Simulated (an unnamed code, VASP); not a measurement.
# AlGa3As4 in VASP and in the unnamed code

INCAR

```
SYSTEM = AlGa3As4
ALGO = Normal ; EDIFF = 1E-7
EDIFFG = -0.0015 ; ENCUT = 500
GGA = PS ; GGA_COMPAT = .False.
IBRION = 2 ; ISIF = 3
ISMEAR = 0 ; LASPH = .True.
LCHARG = .False. ; LREAL = .False.
LWAVE = .False. ; NELM = 120
NELMIN = 4 ; NSW = 70
PREC = Accurate ; SIGMA = 0.01
```

KPOINTS

```
k-points
0
Gamma
  6 6 6
  0 0 0
```

Contents of POSCAR:

```
AlGa3As4
1.0
    5.6628642866      0.0000000000      0.0000000000
    0.0000000000     -5.6628642866      0.0000000000
    0.0000000000      0.0000000000     -5.6628642866
Al Ga As
1 3 4
Direct
    0.0000000000      0.5000000000      0.5000000000
    0.5000000000      0.0000000000      0.5000000000
    0.5000000000      0.5000000000      0.0000000000
    0.0000000000      0.0000000000      0.0000000000
    0.2500060361      0.2499939639      0.2499939639
    0.7499939639      0.7500060361      0.2499939639
    0.7499939639      0.2499939639      0.7500060361
    0.2500060361      0.7500060361      0.7500060361
```

Input for the unnamed code:

```yaml
crystal:
  lattice:
    - [5.6628642866, 0.0, 0.0]
    - [0.0, -5.6628642866, 0.0]
    - [0.0, 0.0, -5.6628642866]
  atoms:
    - { symbol: Al, position: [0.0, 0.5, 0.5] }
    - { symbol: Ga, position: [0.5, 0.0, 0.5] }
    - { symbol: Ga, position: [0.5, 0.5, 0.0] }
    - { symbol: Ga, position: [0.0, 0.0, 0.0] }
    - { symbol: As, position: [0.2500060361, 0.2499939639, 0.2499939639] }
    - { symbol: As, position: [0.7499939639, 0.7500060361, 0.2499939639] }
    - { symbol: As, position: [0.7499939639, 0.2499939639, 0.7500060361] }
    - { symbol: As, position: [0.2500060361, 0.7500060361, 0.7500060361] }
basis:
  ecutwfc: 420
kpoints:
  mp_grid: { grid: [6, 6, 6] }
hamiltonian:
  xc: pbesol
scf:
  occupations: { method: fixed }
output:
  forces: true
  stress: true
  eigenvalues: true
relax:
  adjacent_minimum: "off"
  f_tol: 0.0015
  max_steps: 50
  cell: { stress_tol: 0.02 }
```

Alike in both runs: task relaxation of cell and atoms; functional PBEsol; k mesh 6 × 6 × 6; no spin polarisation.

|  | VASP | unnamed code |
| --- | --- | --- |
| version | VASP 6.6.1 | unnamed code |
| potentials or method | VASP PAW PBE potentials, release 64 (Al, Ga_d, As) | scalar-relativistic, plane waves, PAW |
| plane-wave cutoff (eV) | 500 | 420 |
| occupations | gaussian, width 0.01 eV | fixed |
| valence electrons in the cell | 62 | 102 |

```csv
,VASP,unnamed code,unnamed code less VASP
"gap on the k mesh at the Fermi level, each at its own relaxed structure (eV)",0.74,0.75,+0.006
relaxed volume (Å³/atom),22.77,22.71,-0.060
relaxed length of the cell vector where the two differ most in proportion (Å),5.669,5.664,-0.0050
```

VASP's potentials were made for PBE, not for PBEsol. VASP's potentials hold 62 valence electrons a cell and the unnamed code's 102, so a difference there can come from the potentials and not from the codes.

Run times:

|  | VASP | unnamed code |
| --- | --- | --- |
| wall time | not given | 23 s |
| run on | 1 core | 2 threads |
| processor | virtual AMD Turin | Intel Xeon 6975P-C (Granite Rapids) |
| launch command | `mpirun -np 1 vasp_std > vasp.out` | `dft run input.yaml --threads 2 --pin off --max-ram 5120MiB --backend cpu --events-out ev --progress --plain --runs-dir out` |

Each run was timed once on a host shared with other jobs, which can slow it. The unnamed code's time covers its whole relaxation, of 3 steps. The unnamed code was a development build. These times show the scale of the cost.
